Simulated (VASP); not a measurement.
# Sn (I4/mmm) in VASP: notebook, part 2 of 3

VASP 6.6.1.

### Step 4. Single point, r2SCAN (strain -0.015 along x and y, +0.015 along z)

The input, POSCAR:

```
Sn
1.0
   -1.8662320419      1.8662320419      1.9230715965
    1.8662320419     -1.8662320419      1.9230715965
    1.8662320419      1.8662320419     -1.9230715965
Sn
1
Direct
    0.0000000000      0.0000000000      0.0000000000
```

The input, INCAR.step1:

```
SYSTEM = Sn
PREC     = Accurate       ! precision mode
ENCUT    = 520            ! plane-wave cutoff, eV
ISMEAR   = 0              ! smearing method
SIGMA    = 0.15           ! smearing width, eV
LREAL    = .FALSE.        ! projectors in reciprocal space
LASPH    = .TRUE.         ! aspherical terms in the spheres
NELM     = 80             ! most SCF steps
NBANDS   = 13             ! bands
GGA      = PE             ! functional
ALGO     = Normal         ! electronic algorithm
EDIFF    = 1E-4           ! SCF threshold, eV
LWAVE    = .TRUE.         ! write WAVECAR
LCHARG   = .FALSE.        ! write CHGCAR
```

The input, INCAR.step2:

```
SYSTEM = Sn
PREC     = Accurate       ! precision mode
ENCUT    = 520            ! plane-wave cutoff, eV
EDIFF    = 1E-6           ! SCF threshold, eV
ISMEAR   = 0              ! smearing method
SIGMA    = 0.15           ! smearing width, eV
LREAL    = .FALSE.        ! projectors in reciprocal space
LASPH    = .TRUE.         ! aspherical terms in the spheres
NELM     = 80             ! most SCF steps
ALGO     = Normal         ! electronic algorithm
ISIF     = 2              ! what is computed and relaxed
LWAVE    = .FALSE.        ! write WAVECAR
LCHARG   = .FALSE.        ! write CHGCAR
METAGGA  = R2SCAN         ! meta-GGA
LMIXTAU  = .TRUE.       
NBANDS   = 13             ! bands
ISTART   = 1
```

The input, KPOINTS:

```
regular mesh
0
G
  18 18 18
  0 0 0
```

Potentials or basis: VASP PAW PBE potentials, release 64 (Sn_d).

The run is started by

```console
cat potpaw_PBE.64/Sn_d/POTCAR > POTCAR
cp INCAR.step1 INCAR
mpirun -np 1 vasp_std > vasp.out
cp INCAR.step2 INCAR
mpirun -np 1 vasp_std > vasp.out
```

OUTCAR:

```text
SYSTEM = Sn
   PREC = Accurate
   ENCUT = 520
   EDIFF = 1E-6
   ISMEAR = 0
   LREAL = .FALSE.
   LASPH = .TRUE.
   NELM = 80
   ISIF = 2
   METAGGA = R2SCAN
   ISTART = 1

 ion  position               nearest neighbor table
   1  0.000  0.000  0.000-

  LATTYP: Found a body centered tetragonal cell.
 ALAT       =     3.7324640838
 C/A-ratio  =     1.0304568528

  Lattice vectors:

 A1 = (  -1.8662320419,   1.8662320419,   1.9230715965)
 A2 = (   1.8662320419,  -1.8662320419,   1.9230715965)
 A3 = (   1.8662320419,   1.8662320419,  -1.9230715965)

Analysis of symmetry for initial positions (statically):
=====================================================================
 Subroutine PRICEL returns:
 Original cell was already a primitive cell.

 Routine SETGRP: Setting up the symmetry group for a
 body centered tetragonal supercell.

 Subroutine GETGRP returns: Found 16 space group operations
 (whereof 16 operations were pure point group operations)
 out of a pool of 16 trial point group operations.

The static configuration has the point symmetry D_4h.

[... 161 lines left out ...]
 cond. band min:       8.2223825041   @ k =  -0.3889   0.4444   0.3889
 fundamental gap:      0.0028994218
 Fermi energy:         8.2215697310

 k-point     1 :       0.0000    0.0000    0.0000
  band No.  band energies     occupation
      1     -14.0665      2.00000
      2     -14.0665      2.00000
      3     -14.0592      2.00000
      4     -13.9151      2.00000
      5     -13.8968      2.00000
      6      -3.5519      2.00000
      7      16.6604      0.00000
      8      16.8397      0.00000
      9      16.8397      0.00000
     10      20.8672      0.00000
     11      21.3251      0.00000
     12      21.3251      0.00000
     13      21.3413      0.00000
[... 354 lines left out ...]
  band No.  band energies     occupation
      1     -14.0772      2.00000
      2     -14.0468      2.00000
      3     -13.9784      2.00000
      4     -13.9270      2.00000
      5     -13.9054      2.00000
      6      -2.6130      2.00000
      7      11.6201      0.00000
      8      14.2385      0.00000
      9      15.4379      0.00000
     10      18.7144      0.00000
     11      19.0306      0.00000
     12      20.5277      0.00000
     13      23.4384      0.00000

 [... further k-points ...]
[... 5 lines left out ...]
  --------------------------------------------------------------------------------------
  -------------------------------------------------------------------------------------
  Total        0.0346044      0.0346044      0.1439190      0.0000000     -0.0000000      0.0000000
  in kB        2.0694518      2.0694518      8.6068053      0.0000000     -0.0000000      0.0000000
  external PRESSURE =       4.2485696 kB  Pullay stress =       0.0000000 kB

 VOLUME and BASIS-vectors are now :
 -----------------------------------------------------------------------------
  energy-cutoff  :      520.00
  volume of cell :       26.79
      direct lattice vectors                 reciprocal lattice vectors
    -1.866232042  1.866232042  1.923071597     0.000000000  0.267919524  0.260000720
     1.866232042 -1.866232042  1.923071597     0.267919524  0.000000000  0.260000720
     1.866232042  1.866232042 -1.923071597     0.267919524  0.267919524  0.000000000

 POSITION                                       TOTAL-FORCE (eV/Angst)
 -----------------------------------------------------------------------------------
      0.00000      0.00000      0.00000        -0.000000      0.000000     -0.000000
 -----------------------------------------------------------------------------------
    total drift:                               -0.000000      0.000000      0.000000

  FREE ENERGIE OF THE ION-ELECTRON SYSTEM (eV)
  ---------------------------------------------------
  free  energy   TOTEN  =       -24.5040606880 eV

  energy  without entropy=      -24.4973951677  energy(sigma->0) =      -24.50072793
```

OSZICAR.step1:

```text
N       E                     dE             d eps       ncg     rms          rms(c)
DAV:   1     0.811017767595E+02    0.81102E+02   -0.71798E+03 12782   0.161E+03
DAV:   2     0.182673143189E+01   -0.79275E+02   -0.76705E+02 13400   0.342E+02
DAV:   3    -0.367213118132E+01   -0.54989E+01   -0.54784E+01 14925   0.730E+01
DAV:   4    -0.378358893813E+01   -0.11146E+00   -0.11143E+00 14774   0.111E+01
DAV:   5    -0.378737406026E+01   -0.37851E-02   -0.37850E-02 16261   0.198E+00    0.136E+00
DAV:   6    -0.377742699029E+01    0.99471E-02   -0.10378E-02 15830   0.177E+00    0.754E-01
DAV:   7    -0.377414158308E+01    0.32854E-02   -0.67594E-03 15676   0.137E+00    0.101E-01
DAV:   8    -0.377401045576E+01    0.13113E-03   -0.66448E-04 15285   0.428E-01    0.232E-02
DAV:   9    -0.377401023862E+01    0.21714E-06   -0.89493E-06  8125   0.417E-02
   1 F= -.37740102E+01 E0= -.37705893E+01  d E =-.684182E-02
```

Wall time 5.1 min (1 thread of Oxide Virtual Turin-like, shared host); peak memory 0.23 GiB.

Results:

```yaml
Free_energy: -24.5041 eV
Pressure: 0.4 GPa
Band_gap_on_the_k_mesh: zero (bands 7 and 8 overlap by 11.09 eV)
```

Caveat: the cell differs from its parent crystal (strain -0.015 along x and y, +0.015 along z); the PAW data sets were made with another functional, which shifts forces and pressure a little; spin-orbit coupling is left out, which moves the levels of the heavy elements.

### Step 5. Single point, r2SCAN (strain -0.015 along x and y, +0.030 along z)

The input, POSCAR:

```
Sn
1.0
   -1.8662320419      1.8662320419      1.9514913738
    1.8662320419     -1.8662320419      1.9514913738
    1.8662320419      1.8662320419     -1.9514913738
Sn
1
Direct
    0.0000000000      0.0000000000      0.0000000000
```

The input, INCAR.step1:

```
SYSTEM = Sn
ALGO     = Normal         ! electronic algorithm
EDIFF    = 1E-4           ! SCF threshold, eV
ENCUT    = 520            ! plane-wave cutoff, eV
GGA      = PE             ! functional
ISMEAR   = 0              ! smearing method
LASPH    = .True.         ! aspherical terms in the spheres
LCHARG   = .False.        ! write CHGCAR
LREAL    = .False.        ! projectors in reciprocal space
LWAVE    = .True.         ! write WAVECAR
NBANDS   = 13             ! bands
NELM     = 80             ! most SCF steps
PREC     = Accurate       ! precision mode
SIGMA    = 0.15           ! smearing width, eV
```

The input, INCAR.step2:

```
SYSTEM = Sn
ALGO     = Normal         ! electronic algorithm
EDIFF    = 1E-6           ! SCF threshold, eV
ENCUT    = 520            ! plane-wave cutoff, eV
ISIF     = 2              ! what is computed and relaxed
ISMEAR   = 0              ! smearing method
ISTART   = 1            
LASPH    = .True.         ! aspherical terms in the spheres
LCHARG   = .True.         ! write CHGCAR
LELF     = .True.         ! ELF
LMIXTAU  = .True.       
LREAL    = .False.        ! projectors in reciprocal space
LVHAR    = .True.       
LWAVE    = .False.        ! write WAVECAR
METAGGA  = R2SCAN         ! meta-GGA
NBANDS   = 13             ! bands
NELM     = 80             ! most SCF steps
PREC     = Accurate       ! precision mode
SIGMA    = 0.15           ! smearing width, eV
```

The input, KPOINTS:

```
k-points
0
Gamma
  18 18 18
  0 0 0
```

Potentials or basis: VASP PAW PBE potentials, release 64 (Sn_d).

The run is started by

```console
cat potpaw_PBE.64/Sn_d/POTCAR > POTCAR
cp INCAR.step1 INCAR
mpirun -np 1 vasp_std > vasp.out
cp INCAR.step2 INCAR
mpirun -np 1 vasp_std > vasp.out
```

OUTCAR:

```text
SYSTEM = Sn
   EDIFF = 1E-6
   ENCUT = 520
   ISIF = 2
   ISMEAR = 0
   ISTART = 1
   LASPH = .True.
   LREAL = .False.
   METAGGA = R2SCAN
   NELM = 80
   PREC = Accurate

 ion  position               nearest neighbor table
   1  0.000  0.000  0.000-

  LATTYP: Found a body centered tetragonal cell.
 ALAT       =     3.7324640838
 C/A-ratio  =     1.0456852792

  Lattice vectors:

 A1 = (  -1.8662320419,   1.8662320419,   1.9514913738)
 A2 = (   1.8662320419,  -1.8662320419,   1.9514913738)
 A3 = (   1.8662320419,   1.8662320419,  -1.9514913738)
[... 555 lines left out ...]
      6      -2.6930      2.00000
      7      11.3279      0.00000
      8      14.0425      0.00000
      9      15.1782      0.00000
     10      18.5380      0.00000
     11      18.7737      0.00000
     12      20.2054      0.00000
     13      23.1070      0.00000

 [... further k-points ...]
[... 5 lines left out ...]
  --------------------------------------------------------------------------------------
  -------------------------------------------------------------------------------------
  Total       -0.1053494     -0.1053494      0.0344654      0.0000000      0.0000000      0.0000000
  in kB       -6.2084736     -6.2084736      2.0311241      0.0000000      0.0000000      0.0000000
  external PRESSURE =      -3.4619410 kB  Pullay stress =       0.0000000 kB

 VOLUME and BASIS-vectors are now :
 -----------------------------------------------------------------------------
  energy-cutoff  :      520.00
  volume of cell :       27.19
      direct lattice vectors                 reciprocal lattice vectors
    -1.866232042  1.866232042  1.951491374     0.000000000  0.267919524  0.256214302
     1.866232042 -1.866232042  1.951491374     0.267919524  0.000000000  0.256214302
     1.866232042  1.866232042 -1.951491374     0.267919524  0.267919524  0.000000000

 POSITION                                       TOTAL-FORCE (eV/Angst)
 -----------------------------------------------------------------------------------
      0.00000      0.00000      0.00000         0.000000     -0.000000      0.000000
 -----------------------------------------------------------------------------------
    total drift:                               -0.000000      0.000000      0.000000

  FREE ENERGIE OF THE ION-ELECTRON SYSTEM (eV)
  ---------------------------------------------------
  free  energy   TOTEN  =       -24.5055380356 eV

  energy  without entropy=      -24.4995342407  energy(sigma->0) =      -24.50253614
```

It took 6 min on 1 thread of Oxide Virtual Turin-like, shared host; peak memory 0.24 GiB.

What came out:

```yaml
Free_energy: -24.5055 eV
Pressure: -0.3 GPa
Band_gap_on_the_k_mesh: zero (bands 7 and 8 overlap by 10.84 eV)
```

Stress tensor (GPa, compression positive):
```
-0.62  0.00  0.00
 0.00 -0.62  0.00
 0.00  0.00  0.20
```

Levels at points of the mesh, in eV from the Fermi level:
```csv
k point,band 4,band 5,band 6,band 7,band 8,band 9,band 10,band 11
"(0.00, 0.00, 0.00)",-22.14,-22.12,-11.67,8.24,8.48,8.48,12.49,12.92
"(0.50, 0.00, 0.00)",-22.13,-22.04,-6.76,-4.74,3.94,6.10,8.78,8.88
"(0.50, 0.50, 0.00)",-22.13,-22.04,-6.45,-4.62,3.36,5.30,8.10,8.13
"(0.50, 0.50, 0.50)",-22.06,-22.06,-2.40,-1.19,-0.30,-0.30,4.06,4.35
```

Caveat: the cell differs from its parent crystal (strain -0.015 along x and y, +0.030 along z); the PAW data sets were made with another functional, which shifts forces and pressure a little; spin-orbit coupling is left out, which moves the levels of the heavy elements.

(Part 2 of 3 ends here.)

The gap in the log of VASP goes by the Fermi energy; the results here count the filled bands.